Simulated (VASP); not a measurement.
# AlNi (NiAs type) (P6_3/mmc) in VASP: a series of runs

The runs below take AlNi (NiAs type) through single point, relaxation of shape and atoms at fixed volume, with PBE.

All numbers are computed with VASP 6.6.1; they aren't measurements. Logs are shortened: lines on timing, memory, paths and dates and some standing lists are left out, and cuts for length are marked.

## (1) The cell of the first run

Symmetry: P6_3/mmc, No. 194, hexagonal system. The conventional cell has a = 3.616 Å, b = 3.616 Å, c = 5.025 Å, α = 90.00°, β = 90.00°, γ = 120.00°. Within 3.2 Å of Ni (site symmetry -3m) lie 6 Al at 2.44 Å and 2 Ni at 2.51 Å. Within 3.3 Å of Al (site symmetry -6m2) lie 6 Ni at 2.44 Å and 6 Al at 3.27 Å.

## (2) Single point, PBE

The input, INCAR:

```
ALGO     = Normal         # electronic algorithm
EDIFF    = 1E-7           # SCF threshold, eV
ENCUT    = 520            # plane-wave cutoff, eV
GGA      = PE             # functional
ISIF     = 2              # what is computed and relaxed
ISMEAR   = -1             # smearing method
LASPH    = T              # aspherical terms in the spheres
LCHARG   = F              # write CHGCAR
LREAL    = F              # projectors in reciprocal space
LWAVE    = F              # write WAVECAR
NBANDS   = 21             # bands
NELM     = 80             # most SCF steps
PREC     = Accurate       # precision mode
SIGMA    = 0.1            # smearing width, eV
```

The input, KPOINTS:

```
k-points
0
Gamma
  11 11 7
```

The input, POSCAR:

```
AlNi
1.0
    3.6159650638      0.0000000000      0.0000000000
   -1.8079825319      3.1315176045      0.0000000000
    0.0000000000      0.0000000000      5.0248477278
Ni Al
2 2
Direct
    0.0000000000      0.0000000000      0.0000000000
    0.0000000000      0.0000000000      0.5000000000
    0.3333333333      0.6666666667      0.2500000000
    0.6666666667      0.3333333333      0.7500000000
```

Potentials or basis: VASP PAW PBE potentials, release 64 (Ni, Al).

Started as:

```bash
$ cat potpaw_PBE.64/Ni/POTCAR potpaw_PBE.64/Al/POTCAR > POTCAR
$ mpirun -np 1 vasp_std > vasp.out
```

OUTCAR:

```text
EDIFF = 1E-7
   ENCUT = 520
   GGA = PE
   ISIF = 2
   ISMEAR = -1
   LASPH = T
   LREAL = F
   NELM = 80
   PREC = Accurate

 ion  position               nearest neighbor table
   1  0.000  0.000  0.000-   3 2.44   4 2.44   4 2.44   3 2.44   4 2.44   3 2.44   2 2.51   2 2.51

   2  0.000  0.000  0.500-   3 2.44   4 2.44   4 2.44   3 2.44   4 2.44   3 2.44   1 2.51   1 2.51

   3  0.333  0.667  0.250-   1 2.44   2 2.44   1 2.44   2 2.44   1 2.44   2 2.44   4 3.27   4 3.27
                             4 3.27   4 3.27   4 3.27   4 3.27
   4  0.667  0.333  0.750-   1 2.44   2 2.44   1 2.44   2 2.44   1 2.44   2 2.44   3 3.27   3 3.27
                             3 3.27   3 3.27   3 3.27   3 3.27

  LATTYP: Found a hexagonal cell.
 ALAT       =     3.6159650638
 C/A-ratio  =     1.3896283949

  Lattice vectors:

 A1 = (   3.6159650638,   0.0000000000,   0.0000000000)
 A2 = (  -1.8079825319,   3.1315176045,   0.0000000000)
 A3 = (   0.0000000000,   0.0000000000,   5.0248477278)

Analysis of symmetry for initial positions (statically):
=====================================================================
 Subroutine PRICEL returns:
 Original cell was already a primitive cell.

 Routine SETGRP: Setting up the symmetry group for a
 hexagonal supercell.

 Subroutine GETGRP returns: Found 24 space group operations
 (whereof 12 operations were pure point group operations)
 out of a pool of 24 trial point group operations.

The static configuration has the point symmetry D_3d.
 The point group associated with its full space group is D_6h.

Analysis of symmetry for dynamics (positions and initial velocities):
=====================================================================
 Subroutine PRICEL returns:
 Original cell was already a primitive cell.

 Routine SETGRP: Setting up the symmetry group for a
 hexagonal supercell.

 Subroutine GETGRP returns: Found 24 space group operations
 (whereof 12 operations were pure point group operations)
 out of a pool of 24 trial point group operations.

The dynamic configuration has the point symmetry D_3d.
 The point group associated with its full space group is D_6h.

 Subroutine INISYM returns: Found 24 space group operations
 (whereof 12 operations are pure point group operations),
 and found     1 'primitive' translations

----------------------------------------------------------------------------------------

                                     Primitive cell

  volume of cell :      56.8987

  direct lattice vectors                    reciprocal lattice vectors
     3.615965064  0.000000000  0.000000000     0.276551344  0.159666993  0.000000000
    -1.807982532  3.131517604  0.000000000     0.000000000  0.319333986  0.000000000
     0.000000000  0.000000000  5.024847728     0.000000000  0.000000000  0.199011006

  length of vectors
     3.615965064  3.615965064  5.024847728     0.319333986  0.319333986  0.199011006

  position of ions in fractional coordinates (direct lattice)
     0.000000000  0.000000000  0.000000000
     0.000000000  0.000000000  0.500000000
     0.333333333  0.666666667  0.250000000
     0.666666667  0.333333333  0.750000000

  ion indices of the primitive-cell ions
   primitive index   ion index
                 1           1
                 2           2
                 3           3
                 4           4

----------------------------------------------------------------------------------------

 KPOINTS: k-points

Automatic generation of k-mesh.
 Grid dimensions read from file:
 generate k-points for:   11   11    7

 Generating k-lattice:

  Cartesian coordinates                     Fractional coordinates (reciprocal lattice)
     0.025141031  0.014515181  0.000000000     0.090909091  0.000000000  0.000000000
     0.000000000  0.029030362  0.000000000     0.000000000  0.090909091  0.000000000
     0.000000000  0.000000000  0.028430144     0.000000000  0.000000000  0.142857143

  Length of vectors
     0.029030362  0.029030362  0.028430144

  Shift w.r.t. Gamma in fractional coordinates (k-lattice)
     0.000000000  0.000000000  0.000000000

 Subroutine IBZKPT returns following result:
 ===========================================

 Found     64 irreducible k-points:

 Following reciprocal coordinates:
            Coordinates               Weight
  0.000000  0.000000  0.000000      1.000000
  0.090909  0.000000  0.000000      6.000000
  0.181818  0.000000  0.000000      6.000000
  0.272727  0.000000  0.000000      6.000000
  0.363636  0.000000  0.000000      6.000000
  0.454545 -0.000000  0.000000      6.000000
[... 16 lines left out ...]
  0.090909  0.090909  0.142857     12.000000
  0.181818  0.090909  0.142857     24.000000
 [... further k-points ...]
   k-points           NKPTS =     64   k-points in BZ     NKDIM =     64   number of bands    NBANDS=     21
   number of dos      NEDOS =    301   number of ions     NIONS =      4
   total plane-waves  NPLWV =  31360
[... 92 lines left out ...]
     21      17.1980      0.00000

 k-point     3 :       0.1818    0.0000    0.0000
  band No.  band energies     occupation
      1      -1.4911      2.00000
      2       3.5571      2.00000
      3       3.6228      2.00000
      4       4.6012      2.00000
      5       4.7824      2.00000
      6       4.8359      2.00000
[... 13 lines left out ...]
     20      16.1925      0.00000
     21      17.3649      0.00000

 k-point     4 :       0.2727    0.0000    0.0000
  band No.  band energies     occupation
      1      -0.8663      2.00000
      2       3.4898      2.00000
      3       4.0952      2.00000
      4       4.3790      2.00000
      5       4.6833      2.00000
      6       4.7800      2.00000
[... 13 lines left out ...]
     20      15.9005      0.00000
     21      16.8935      0.00000

 k-point     5 :       0.3636    0.0000    0.0000
  band No.  band energies     occupation
      1      -0.0166      2.00000
      2       3.1489      2.00000
      3       3.8797      2.00000
      4       4.6227      2.00000
      5       4.6587      2.00000
      6       4.7597      2.00000
[... 13 lines left out ...]
     20      15.8952      0.00000
     21      16.3777      0.00000

 k-point     6 :       0.4545   -0.0000    0.0000
  band No.  band energies     occupation
      1       1.0079      2.00000
      2       2.2158      2.00000
      3       3.6731      2.00000
      4       4.5931      2.00000
      5       4.7426      2.00000
      6       4.9090      2.00000
[... 13 lines left out ...]
     20      15.8595      0.00000
     21      16.1106      0.00000

 k-point     7 :       0.0909    0.0909    0.0000
  band No.  band energies     occupation
      1      -1.6175      2.00000
      2       3.4426      2.00000
      3       3.6544      2.00000
      4       4.6183      2.00000
      5       4.7740      2.00000
      6       4.8668      2.00000
[... 13 lines left out ...]
     20      15.9922      0.00000
     21      16.1432      0.00000
[... 291 lines left out ...]
      1      -0.7470      2.00000
      2       2.8801      2.00000
      3       4.1972      2.00000
      4       4.5416      2.00000
      5       4.7990      2.00000
      6       4.8315      2.00000
[... 13 lines left out ...]
     20      15.9992      0.00000
     21      16.9540      0.00000

 k-point    21 :       0.3636    0.0000    0.1429
  band No.  band energies     occupation
      1       0.0990      2.00000
      2       3.0499      2.00000
      3       3.7489      2.00000
      4       4.5245      2.00000
      5       4.7459      2.00000
      6       4.8119      2.00000
[... 13 lines left out ...]
     20      15.6557      0.00000
     21      16.9275      0.00000

 k-point    22 :       0.4545   -0.0000    0.1429
  band No.  band energies     occupation
      1       1.1189      2.00000
      2       2.2931      2.00000
      3       3.5907      2.00000
      4       4.6270      2.00000
      5       4.7272      2.00000
      6       4.7951      2.00000
[... 13 lines left out ...]
     20      15.4649      0.00000
     21      16.8483      0.00000

 k-point    23 :       0.0909    0.0909    0.1429
  band No.  band energies     occupation
      1      -1.4954      2.00000
      2       2.4119      2.00000
      3       4.3591      2.00000
      4       4.6878      2.00000
      5       4.8228      2.00000
      6       4.9886      2.00000
[... 13 lines left out ...]
     20      16.6545      0.00000
     21      17.3208      0.00000

 k-point    24 :       0.1818    0.0909    0.1429
  band No.  band energies     occupation
      1      -0.9942      2.00000
      2       2.7479      2.00000
      3       4.2754      2.00000
      4       4.6264      2.00000
      5       4.8091      2.00000
      6       4.8490      2.00000
[... 13 lines left out ...]
     20      16.0705      0.00000
     21      16.7754      0.00000

 [... further k-points ...]

------------------------ aborting loop because EDIFF is reached ----------------------------------------

  FORCE on cell =-STRESS in cart. coord.  units (eV):
  Direction    XX          YY          ZZ          XY          YZ          ZX
  --------------------------------------------------------------------------------------
  -------------------------------------------------------------------------------------
  Total       -0.0379417     -0.0379417      0.0201140      0.0000000      0.0000000      0.0000000
  in kB       -1.0683801     -1.0683801      0.5663792      0.0000000      0.0000000      0.0000000
  external PRESSURE =      -0.5234603 kB  Pullay stress =       0.0000000 kB

 VOLUME and BASIS-vectors are now :
 -----------------------------------------------------------------------------
  energy-cutoff  :      520.00
  volume of cell :       56.90
      direct lattice vectors                 reciprocal lattice vectors
     3.615965064  0.000000000  0.000000000     0.276551344  0.159666993  0.000000000
    -1.807982532  3.131517604  0.000000000     0.000000000  0.319333986  0.000000000
     0.000000000  0.000000000  5.024847728     0.000000000  0.000000000  0.199011006

 POSITION                                       TOTAL-FORCE (eV/Angst)
 -----------------------------------------------------------------------------------
      0.00000      0.00000      0.00000         0.000000      0.000000      0.000000
      0.00000      0.00000      2.51242         0.000000      0.000000      0.000000
     -0.00000      2.08768      1.25621         0.000000     -0.000000     -0.000000
      1.80798      1.04384      3.76864        -0.000000      0.000000      0.000000
 -----------------------------------------------------------------------------------
    total drift:                               -0.000000      0.000000     -0.000000

  FREE ENERGIE OF THE ION-ELECTRON SYSTEM (eV)
  ---------------------------------------------------
  free  energy   TOTEN  =       -19.7754914115 eV

  energy  without entropy=      -19.7260738590  energy(sigma->0) =      -19.75078264
```

Run time: 51 s. Hardware: 1 thread of AMD EPYC 9R45 (Zen 5), shared host; peak memory 0.19 GiB.

What came out:

- Free energy: -19.7755 eV
- Pressure: -0.1 GPa
- Band gap on the k mesh: zero (bands 13 and 14 overlap by 4.54 eV)

Stress tensor (GPa, compression positive):
```
-0.11  0.00  0.00
 0.00 -0.11  0.00
 0.00  0.00  0.06
```

## (3) Relaxation of shape and atoms at fixed volume, PBE

This run uses another cell than the first one, of 7.82 Å³/atom.

The input, INCAR:

```
SYSTEM = AlNi
  PREC = Accurate
  ENCUT = 600
  EDIFF = 1E-7
  ISMEAR = -1
  SIGMA = 0.1
  LREAL = .FALSE.
  LASPH = .TRUE.
  NELM = 80
  ALGO = Normal
  ISIF = 4
  LWAVE = .FALSE.
  LCHARG = .FALSE.
  GGA = PE
  IBRION = 2
  NSW = 50
  EDIFFG = -0.005
```

The input, KPOINTS:

```
regular mesh
0
G
  11 11 7
  0 0 0
```

The input, POSCAR:

```
AlNi
1.0
    2.9626370905      0.0000000000      0.0000000000
   -1.4813185453      2.5657189826      0.0000000000
    0.0000000000      0.0000000000      4.1169646249
Ni Al
2 2
Direct
    0.0000000000      0.0000000000      0.0000000000
    0.0000000000      0.0000000000      0.5000000000
    0.3333333333      0.6666666667      0.2500000000
    0.6666666667      0.3333333333      0.7500000000
```

Potentials or basis: VASP PAW PBE potentials, release 64 (Ni, Al).

Started as:

```bash
$ cat potpaw_PBE.64/Ni/POTCAR potpaw_PBE.64/Al/POTCAR > POTCAR
$ mpirun -np 1 vasp_std > vasp.out
```

It took 3 min on 1 thread of AMD EPYC 9R45 (Zen 5), shared host; peak memory 0.15 GiB.

The run converged. Its results:

| Property | Result |
| --- | --- |
| Free energy | -12.7654 eV |
| Energy gained by relaxing | 1289.2 meV/atom |
| Ionic steps | 10 |
| Pressure after relaxing | 191.2 GPa |
| Band gap on the k mesh | zero (bands 13 and 14 overlap by 3.77 eV) |

Step by step:
| step | energy change (eV) | largest force (eV/Å) | pressure (GPa) | volume (Å³) |
| --- | --- | --- | --- | --- |
| 1 | 0.0000 | 0.0000 | 255.79 | 31.29 |
| 2 | -0.6352 | 0.0000 | 243.77 | 31.29 |
| 3 | -0.9984 | 0.0000 | 236.66 | 31.29 |
| 4 | -2.4380 | 0.0000 | 219.97 | 31.29 |
| 5 | -4.9882 | 0.0000 | 189.26 | 31.29 |
| 6 | -4.8510 | 0.0000 | 196.53 | 31.29 |
| 7 | -5.1529 | 0.0000 | 191.56 | 31.29 |
| 8 | -5.1558 | 0.0000 | 190.95 | 31.29 |
| 9 | -5.1502 | 0.0000 | 191.72 | 31.29 |
| 10 | -5.1569 | 0.0000 | 191.16 | 31.29 |

Final structure:
```
Ni Al
1.0
     2.31600    0.00000    0.00000
    -1.15800    2.00572    0.00000
     0.00000    0.00000    6.73683
Ni Al
2 2
Direct
  0.00000 0.00000 0.00000
  0.00000 0.00000 0.50000
  0.33333 0.66667 0.25000
  0.66667 0.33333 0.75000
```

Levels at points of the mesh, in eV from the Fermi level:
| k point | band 11 | band 12 | band 13 | band 14 | band 15 | band 16 |
| --- | --- | --- | --- | --- | --- | --- |
| (0.00, 0.00, 0.00) | -2.37 | -2.37 | -2.25 | -2.25 | 3.93 | 10.70 |

Caveat: a cell axis changed by over 15 % at a fixed basis, so the end point is rough.

## (4) Relaxation of shape and atoms at fixed volume, PBE

This run uses another cell than the first one, of 9.10 Å³/atom.

The input, INCAR:

```
  ALGO = Normal
  EDIFF = 1E-6
  EDIFFG = -0.005
  ENCUT = 600
  GGA = PE
  IBRION = 2
  ISIF = 4
  ISMEAR = -1
  LASPH = T
  LCHARG = F
  LREAL = F
  LWAVE = F
  NELM = 60
  NSW = 50
  PREC = Accurate
  SIGMA = 0.1
```

The input, KPOINTS:

```
k-points
0
Gamma
  11 11 7
```

The input, POSCAR:

```
AlNi
1.0
    3.1161442286      0.0000000000      0.0000000000
   -1.5580721143      2.6986600638      0.0000000000
    0.0000000000      0.0000000000      4.3302825028
Ni Al
2 2
Direct
    0.0000000000      0.0000000000      0.0000000000
    0.0000000000      0.0000000000      0.5000000000
    0.3333333333      0.6666666667      0.2500000000
    0.6666666667      0.3333333333      0.7500000000
```

Started as:

```bash
$ cat potpaw_PBE.64/Ni/POTCAR potpaw_PBE.64/Al/POTCAR > POTCAR
$ mpirun -np 1 vasp_std > vasp.out
```

Run time: 4.7 min. Hardware: 1 thread of AMD EPYC 9R45 (Zen 5), shared host; peak memory 0.17 GiB.

Results (log left out):

| Item | Value |
| --- | --- |
| Free energy | -17.1765 eV |
| Energy gained by relaxing | 859.1 meV/atom |
| Ionic steps | 12 |
| Pressure after relaxing | 93.6 GPa |
| Band gap on the k mesh | zero (bands 13 and 14 overlap by 3.13 eV) |

The path:
| step | energy change (eV) | largest force (eV/Å) | pressure (GPa) | volume (Å³) |
| --- | --- | --- | --- | --- |
| 1 | 0.0000 | 0.0000 | 139.40 | 36.42 |
| 2 | -0.2478 | 0.0000 | 134.32 | 36.42 |
| 3 | -0.3397 | 0.0000 | 131.25 | 36.42 |
| 4 | -0.6167 | 0.0000 | 125.61 | 36.42 |
| 5 | -2.0732 | 0.0000 | 109.88 | 36.42 |
| 6 | -1.0917 | 0.0000 | 93.14 | 36.42 |
| 7 | -3.0674 | 0.0000 | 99.80 | 36.42 |
| 8 | -3.2938 | 0.0000 | 91.47 | 36.42 |
| 9 | -3.4317 | 0.0000 | 94.07 | 36.42 |
| 10 | -3.4362 | 0.0000 | 93.43 | 36.42 |
| 11 | -3.4348 | 0.0000 | 93.88 | 36.42 |
| 12 | -3.4364 | 0.0000 | 93.59 | 36.42 |

Final structure:
```
Ni Al
1.0
     2.44641    0.00000    0.00000
    -1.22320    2.11865    0.00000
     0.00000    0.00000    7.02575
Ni Al
2 2
Direct
  0.00000 0.00000 0.00000
  0.00000 0.00000 0.50000
  0.33333 0.66667 0.25000
  0.66667 0.33333 0.75000
```

Levels at points of the mesh, in eV from the Fermi level:
```tsv
k point	band 10	band 11	band 12	band 13	band 14	band 15	band 16	band 17
(0.00, 0.00, 0.00)	-2.38	-2.00	-2.00	-1.90	-1.90	3.59	10.57	17.27
```

Caveat: a cell axis changed by over 15 % at a fixed basis, so the end point is rough.

## (5) Overview

```tsv
task	cell	cutoff (eV)	gap on the mesh (eV)	pressure (GPa)
single point	a = 3.616, b = 3.616, c = 5.025 Å, angles 90.0, 90.0, 120.0°, 4 atoms	520	none	-0.1
relaxation of shape and atoms at fixed volume	relaxed from a = 2.963, b = 2.963, c = 4.117 Å, angles 90.0, 90.0, 120.0°, 4 atoms	600	none	191.2
relaxation of shape and atoms at fixed volume	relaxed from a = 3.116, b = 3.116, c = 4.330 Å, angles 90.0, 90.0, 120.0°, 4 atoms	600	none	93.6
```

Alike in all rows: level PBE; potentials or basis VASP PAW PBE potentials, release 64 (Ni, Al); no spin polarisation; k mesh 11 × 11 × 7; smearing fermi-dirac 0.1 eV.

Caveats: a cell axis changed by over 15 % at a fixed basis, so the end point is rough (at least some runs).

Total energies depend on the potentials used, so only differences within one code and one set of settings carry meaning.
